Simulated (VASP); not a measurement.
# Pt (Pm-3m) in VASP: notebook

The runs below take Pt through single point, relaxation of cell and atoms, with PBE.

All numbers are computed with VASP 6.6.1; they aren't measurements. Logs are shortened: lines on timing, memory, paths and dates and some standing lists are left out, and cuts for length are marked.

## (1) The cell of the first run

Symmetry: Pm-3m, No. 221, cubic system. The conventional cell has a = 2.626 Å, b = 2.626 Å, c = 2.626 Å, α = 90.00°, β = 90.00°, γ = 90.00°. Pt (site symmetry m-3m) has 6 Pt at 2.63 Å within 3.5 Å.

This isn't the form of Pt at room conditions, which is fcc.

## (2) Single point, PBE

The input, INCAR:

```
PREC = Accurate
ENCUT = 500
EDIFF = 1E-6
ISMEAR = 0
SIGMA = 0.1
LREAL = F
LASPH = T
NELM = 120
ALGO = Normal
ISIF = 2
LWAVE = F
LCHARG = F
GGA = PE
NBANDS = 11
GGA_COMPAT = F
```

The input, KPOINTS:

```
Automatic mesh
0
Gamma
  8 8 8
```

The input, POSCAR:

```
Pt
1.0
    2.6264172074      0.0000000000      0.0000000000
    0.0000000000      2.6264172074      0.0000000000
    0.0000000000      0.0000000000      2.6264172074
Pt
1
Direct
    0.0000000000      0.0000000000      0.0000000000
```

Potentials or basis: VASP PAW PBE potentials, release 64 (Pt).

Started as:

```console
> cat potpaw_PBE.64/Pt/POTCAR > POTCAR
> mpirun -np 1 vasp_std > vasp.out
```

OUTCAR:

```text
PREC = Accurate
   ENCUT = 500
   EDIFF = 1E-6
   ISMEAR = 0
   LREAL = F
   LASPH = T
   NELM = 120
   ISIF = 2
   GGA = PE

 ion  position               nearest neighbor table
   1  0.000  0.000  0.000-

  LATTYP: Found a simple cubic cell.
 ALAT       =     2.6264172074

  Lattice vectors:

 A1 = (   2.6264172074,   0.0000000000,   0.0000000000)
 A2 = (   0.0000000000,   2.6264172074,   0.0000000000)
 A3 = (   0.0000000000,   0.0000000000,   2.6264172074)

Analysis of symmetry for initial positions (statically):
=====================================================================
 Subroutine PRICEL returns:
 Original cell was already a primitive cell.

 Routine SETGRP: Setting up the symmetry group for a
 simple cubic supercell.

 Subroutine GETGRP returns: Found 48 space group operations
 (whereof 48 operations were pure point group operations)
 out of a pool of 48 trial point group operations.

The static configuration has the point symmetry O_h .

Analysis of symmetry for dynamics (positions and initial velocities):
=====================================================================
 Subroutine PRICEL returns:
 Original cell was already a primitive cell.

 Routine SETGRP: Setting up the symmetry group for a
 simple cubic supercell.

 Subroutine GETGRP returns: Found 48 space group operations
 (whereof 48 operations were pure point group operations)
 out of a pool of 48 trial point group operations.

The dynamic configuration has the point symmetry O_h .

 Subroutine INISYM returns: Found 48 space group operations
 (whereof 48 operations are pure point group operations),
 and found     1 'primitive' translations

----------------------------------------------------------------------------------------

                                     Primitive cell

  volume of cell :      18.1172

  direct lattice vectors                    reciprocal lattice vectors
     2.626417207  0.000000000  0.000000000     0.380746820  0.000000000  0.000000000
     0.000000000  2.626417207  0.000000000     0.000000000  0.380746820  0.000000000
     0.000000000  0.000000000  2.626417207     0.000000000  0.000000000  0.380746820

  length of vectors
     2.626417207  2.626417207  2.626417207     0.380746820  0.380746820  0.380746820

  position of ions in fractional coordinates (direct lattice)
     0.000000000  0.000000000  0.000000000

  ion indices of the primitive-cell ions
   primitive index   ion index
                 1           1

----------------------------------------------------------------------------------------

 KPOINTS: Automatic mesh

Automatic generation of k-mesh.
 Grid dimensions read from file:
 generate k-points for:    8    8    8

 Generating k-lattice:

  Cartesian coordinates                     Fractional coordinates (reciprocal lattice)
     0.047593353  0.000000000  0.000000000     0.125000000  0.000000000  0.000000000
     0.000000000  0.047593353  0.000000000     0.000000000  0.125000000  0.000000000
     0.000000000  0.000000000  0.047593353     0.000000000  0.000000000  0.125000000

  Length of vectors
     0.047593353  0.047593353  0.047593353

  Shift w.r.t. Gamma in fractional coordinates (k-lattice)
     0.000000000  0.000000000  0.000000000

 Subroutine IBZKPT returns following result:
 ===========================================

 Found     35 irreducible k-points:

 Following reciprocal coordinates:
            Coordinates               Weight
  0.000000  0.000000  0.000000      1.000000
  0.125000  0.000000  0.000000      6.000000
  0.250000  0.000000  0.000000      6.000000
  0.375000  0.000000  0.000000      6.000000
  0.500000  0.000000  0.000000      3.000000
  0.125000  0.125000  0.000000     12.000000
[... 16 lines left out ...]
  0.375000  0.375000  0.125000     24.000000
  0.500000  0.375000  0.125000     24.000000
 [... further k-points ...]
   k-points           NKPTS =     35   k-points in BZ     NKDIM =     35   number of bands    NBANDS=     11
   number of dos      NEDOS =    301   number of ions     NIONS =      1
   total plane-waves  NPLWV =   8000
   dimension x,y,z NGX =    20 NGY =   20 NGZ =   20
   dimension x,y,z NGXF=    40 NGYF=   40 NGZF=   40
   ions per type =               1
   NGX,Y,Z   is equivalent  to a cutoff of  12.66, 12.66, 12.66 a.u.
   NGXF,Y,Z  is equivalent  to a cutoff of  25.32, 25.32, 25.32 a.u.
 SYSTEM =  unknown system
   PREC   = accura    normal or accurate (medium, high low for compatibility)
   ISTART =      0    job   : 0-new  1-cont  2-samecut
   ICHARG =      2    charge: 1-file 2-atom 10-const
   ISPIN  =      1    spin polarized calculation?
   LNONCOLLINEAR =      F non collinear calculations
   LSORBIT =      F    spin-orbit coupling
   LASPH  =      T    aspherical Exc in radial PAW
   ENCUT  =  500.0 eV  36.75 Ry    6.06 a.u.   4.79  4.79  4.79*2*pi/ulx,y,z
   NELM   =    120;   NELMIN=  2; NELMDL= -5     # of ELM steps
   EDIFF  = 0.1E-05   stopping-criterion for ELM
   LREAL  =      F    real-space projection
   EDIFFG = 0.1E-04   stopping-criterion for IOM
   NSW    =      0    number of steps for IOM
   IBRION =     -1    ionic relax: 0-MD 1-quasi-New 2-CG
   NFREE  =      0    steps in history (QN), initial steepest desc. (CG)
   ISIF   =      2    stress and relaxation
   ISYM   =      2    0-nonsym 1-usesym 2-fastsym
   POTIM  = 0.5000    time-step for ionic-motion
   TEBEG  =    0.0;   TEEND  =   0.0 temperature during run
   PSTRESS=    0.0 pullay stress
   NELECT =      10.0000    total number of electrons
   NUPDOWN=      -1.0000    fix difference up-down
   EMIN   =  10.00;   EMAX   =-10.00  energy-range for DOS
   EFERMI =   0.00;   METHOD = LEGACY
   ISMEAR =     0;   SIGMA  =   0.10  broadening in eV -4-tet -1-fermi 0-gaus
   EFERMI_NEDOS =   21; number of points for ismear=-14 and -15
   IALGO  =     38    algorithm
   IMIX   =      4    mixing-type and parameters
     AMIX     =   0.40;   BMIX     =  1.00
     AMIX_MAG =   1.60;   BMIX_MAG =  1.00
  volume/ion in A,a.u.               =      18.12       122.26
  Fermi-wavevector in a.u.,A,eV,Ry     =   1.342902  2.537718 24.536568  1.803387
  Thomas-Fermi vector in A             =   2.471019
   LORBIT       =      0    0 simple, 1 ext, 2 COOP (PROOUT), +10 PAW based schemes
   GGA     = PE    functional components
   LHFCALC =     F    Hartree Fock is set to
   AEXX    =    0.0000 exact exchange contribution
   IVDW    =     0    specifies the selected vdW correction
   LEPSILON=     F    determine dielectric tensor
   LRPA    =     F    only Hartree local field effects (RPA)
 non-spin polarized calculation
 Gauss-broadening in eV      SIGMA  =   0.10
  energy-cutoff  :      500.00
  volume of cell :       18.12
 maximum number of plane-waves:       480
 NGX is ok and might be reduce to    20

 number of electron      10.0000001 magnetization

 Free energy of the ion-electron system (eV)
  ---------------------------------------------------
  ext. energy  EPLUGINS =         0.00000000
  ---------------------------------------------------
  free energy    TOTEN  =        -5.57807325 eV

  energy without entropy =       -5.56599479  energy(sigma->0) =       -5.57203402

 E-fermi :   8.1732     XC(G=0): -12.2615

 val. band max:        8.1442336301   @ k =   0.1250   0.1250   0.0000
 cond. band min:       8.1739696624   @ k =   0.5000   0.3750   0.0000
 fundamental gap:      0.0297360324
 Fermi energy:         8.1731812125

 k-point     1 :       0.0000    0.0000    0.0000
  band No.  band energies     occupation
      1      -0.2049      2.00000
      2       2.5355      2.00000
      3       2.5355      2.00000
      4       8.4242      0.00039
      5       8.4242      0.00039
      6       8.4242      0.00039
      7      23.3065      0.00000
      8      23.3065      0.00000
      9      23.3065      0.00000
     10      28.9813      0.00000
     11      31.6773      0.00000

 k-point     2 :       0.1250    0.0000    0.0000
  band No.  band energies     occupation
      1       0.2155      2.00000
      2       2.6140      2.00000
      3       2.9325      2.00000
      4       8.0551      1.90515
      5       8.0551      1.90514
      6       8.4537      0.00007
      7      20.8561      0.00000
      8      24.0588      0.00000
      9      24.0588      0.00000
     10      29.6596      0.00000
     11      30.0488      0.00000

 k-point     3 :       0.2500    0.0000    0.0000
  band No.  band energies     occupation
      1       1.1667      2.00000
      2       2.8097      2.00000
      3       4.2208      2.00000
      4       7.2626      2.00000
      5       7.2626      2.00000
      6       8.5259      0.00000
      7      17.2390      0.00000
      8      25.9023      0.00000
      9      25.9023      0.00000
     10      27.0537      0.00000
     11      29.9647      0.00000

 k-point     4 :       0.3750    0.0000    0.0000
  band No.  band energies     occupation
      1       2.0313      2.00000
      2       3.0150      2.00000
      3       6.2825      2.00000
      4       6.5725      2.00000
      5       6.5725      2.00000
      6       8.5991      0.00000
      7      14.1349      0.00000
      8      25.2751      0.00000
      9      27.9921      0.00000
     10      27.9921      0.00000
     11      28.6120      0.00000
[... 239 lines left out ...]
 k-point    22 :       0.5000    0.2500    0.1250
  band No.  band energies     occupation
      1       3.7669      2.00000
      2       3.8146      2.00000
      3       5.4205      2.00000
      4       5.7237      2.00000
      5       7.2356      2.00000
      6      11.5554      0.00000
      7      12.8145      0.00000
      8      23.7830      0.00000
      9      23.9515      0.00000
     10      26.5987      0.00000
     11      29.8805      0.00000

 k-point    23 :       0.3750    0.3750    0.1250
  band No.  band energies     occupation
      1       3.1244      2.00000
      2       3.9809      2.00000
      3       6.1063      2.00000
      4       6.1525      2.00000
      5       7.8903      1.99994
      6       9.9111      0.00000
      7      16.0744      0.00000
      8      19.4383      0.00000
      9      23.7499      0.00000
     10      27.5346      0.00000
     11      30.5371      0.00000

 k-point    24 :       0.5000    0.3750    0.1250
  band No.  band energies     occupation
      1       2.8611      2.00000
      2       4.1113      2.00000
      3       5.8851      2.00000
      4       6.2016      2.00000
      5       8.4570      0.00006
      6      12.9660      0.00000
      7      13.1258      0.00000
      8      19.9573      0.00000
      9      21.9501      0.00000
     10      28.0486      0.00000
     11      30.0534      0.00000

 [... further k-points ...]
[... 5 lines left out ...]
  --------------------------------------------------------------------------------------
  -------------------------------------------------------------------------------------
  Total       -0.0439693     -0.0439693     -0.0439693      0.0000000      0.0000000     -0.0000000
  in kB       -3.8883783     -3.8883783     -3.8883783      0.0000000      0.0000000     -0.0000000
  external PRESSURE =      -3.8883783 kB  Pullay stress =       0.0000000 kB

 VOLUME and BASIS-vectors are now :
 -----------------------------------------------------------------------------
  energy-cutoff  :      500.00
  volume of cell :       18.12
      direct lattice vectors                 reciprocal lattice vectors
     2.626417207  0.000000000  0.000000000     0.380746820  0.000000000  0.000000000
     0.000000000  2.626417207  0.000000000     0.000000000  0.380746820  0.000000000
     0.000000000  0.000000000  2.626417207     0.000000000  0.000000000  0.380746820

 POSITION                                       TOTAL-FORCE (eV/Angst)
 -----------------------------------------------------------------------------------
      0.00000      0.00000      0.00000         0.000000      0.000000      0.000000
 -----------------------------------------------------------------------------------
    total drift:                               -0.000000      0.000000     -0.000000

  FREE ENERGIE OF THE ION-ELECTRON SYSTEM (eV)
  ---------------------------------------------------
  free  energy   TOTEN  =        -5.5780732504 eV

  energy  without entropy=       -5.5659947939  energy(sigma->0) =       -5.57203402
```

It took 8.9 s on 1 thread of AMD EPYC (Zen 3), shared host; peak memory 0.09 GiB.

Results:

| Property | Result |
| --- | --- |
| Free energy | -5.5781 eV |
| Pressure | -0.4 GPa |
| Band gap on the k mesh | zero (bands 5 and 6 overlap by 2.95 eV) |

Levels at points of the mesh, in eV from the Fermi level:
```csv
k point,band 2,band 3,band 4,band 5,band 6,band 7,band 8,band 9
"(0.00, 0.00, 0.00)",-5.64,-5.64,0.25,0.25,0.25,15.13,15.13,15.13
"(0.50, 0.00, 0.00)",-5.07,-1.86,-1.86,-0.48,0.46,4.36,16.48,19.45
"(0.50, 0.50, 0.00)",-4.62,-1.48,-1.48,1.84,4.45,4.45,9.38,13.33
"(0.50, 0.50, 0.50)",-4.79,-4.79,1.98,1.98,9.93,9.93,9.93,9.99
```

Caveat: spin-orbit coupling is left out, which moves the levels of the heavy elements.

(Part 1 of 2 ends here.)

The gap in the log of VASP goes by the Fermi energy; the results here count the filled bands.